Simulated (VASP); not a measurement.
Input of a VASP 6.6.1 run:

File POSCAR:

```
Zn
1.0
    2.6700000000      0.0000000000      0.0000000000
   -1.3350000000      2.3122878281      0.0000000000
    0.0000000000      0.0000000000      4.9660000000
Zn
2
Direct
    0.6666666667      0.3333333333      0.7500000000
    0.3333333333      0.6666666667      0.2500000000
```

Contents of INCAR.step1:

```
SYSTEM = Zn
PREC = Accurate
ENCUT = 520
EDIFF = 1E-5
ISMEAR = -1
SIGMA = 0.05
LREAL = .False.
LASPH = .True.
NELM = 80
ALGO = Normal
ISIF = 2
LWAVE = .True.
NBANDS = 19
GGA = PE
```

INCAR.step2

```
SYSTEM = Zn
PREC = Accurate
ENCUT = 520
EDIFF = 1E-6
ISMEAR = -1
SIGMA = 0.05
LREAL = .False.
LASPH = .True.
NELM = 80
ALGO = Normal
ISIF = 2
LWAVE = .False.
LCHARG = .True.
GGA = B3
LHFCALC = .True.
AEXX = 0.2
AGGAX = 0.72
AGGAC = 0.81
ALDAC = 0.19
PRECFOCK = Normal
LELF = .True.
LVHAR = .True.
NBANDS = 19
ISTART = 1
```

File KPOINTS:

```
regular mesh
0
Gamma
  6 6 3
  0 0 0
```

Potentials or basis: VASP PAW PBE potentials, release 64 (Zn).

Command:

```console
$ cat potpaw_PBE.64/Zn/POTCAR > POTCAR
$ cp INCAR.step1 INCAR
$ mpirun -np 1 vasp_std > vasp.out
$ cp INCAR.step2 INCAR
$ mpirun -np 1 vasp_std > vasp.out
```

Question: Predict the band gap on the k mesh.

Answer: Zero (bands 12 and 13 overlap by 4.88 eV).

Question: Estimate the pressure.

Answer: 3.5 GPa.

Stress tensor (GPa, compression positive):
```
0.55 0.00 0.00
0.00 0.55 0.00
0.00 0.00 9.27
```

Caveat: the k points lie up to 0.45 Å⁻¹ apart, too coarse for converged energies and pressures of a metal; the PAW data sets were made with another functional, which shifts forces and pressure a little.

The B3LYP single point behind this (2 atoms in its input) took 24 min of wall time on one MPI rank of AMD EPYC 7R32 (Zen 2). The host was shared with other jobs, which can slow a run.
